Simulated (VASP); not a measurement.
## Cu2NiS4: single point with PBEsol

Cu2NiS4:

```
Ni S Cu
1.0
     0.00000    3.24160    0.00000
     3.65476   -1.62080    5.10635
     2.82002    0.00000   -5.10635
Ni S Cu
1 4 2
Direct
  0.00000 0.00000 0.00000
  0.36220 0.72440 0.02280
  0.63780 0.27560 0.97720
  0.10450 0.20900 0.44110
  0.89550 0.79100 0.55890
  0.25690 0.51380 0.30950
  0.74310 0.48620 0.69050
```

```json
{"Program": "VASP 6.6.1", "Task": "single point", "Functional": "PBEsol", "Potentials or basis": "VASP PAW PBE potentials, release 64 (Ni, S, Cu)", "Cutoff": "520 eV", "k mesh": "7 × 7 × 4", "Occupations": "fermi-dirac, width 0.0166 eV", "Spin": "no spin polarisation", "Dipole correction": "no", "k mesh for the DOS": "11 × 11 × 6", "Occupations for the DOS": "tetrahedron", "Further INCAR settings": "ALGO = Normal; EDIFF = 1e-07; NBANDS = 37"}
```

```
Valence electrons inside the program's atomic spheres : Ni 9.18; S 3.59, 3.58 (each value once); Cu 9.92
```

Levels at points of the mesh, in eV from the Fermi level:
```
           k point  band 25  band 26  band 27  band 28  band 29  band 30  band 31  band 32
(0.00, 0.00, 0.00)    -0.57    -0.40    -0.34     0.26     0.37     0.98     1.12     3.82
(0.00, 0.00, 0.50)    -0.88    -0.61    -0.41     0.04     0.62     0.83     1.04     5.27
```

Run time: 26 min on 1 thread of Intel Xeon 8259CL, with other jobs on the host, peak memory 0.74 GiB.

Caveat: the run has no spin polarisation. Spin polarisation is off, so any magnetic state and its effect on volume and gap are missing.
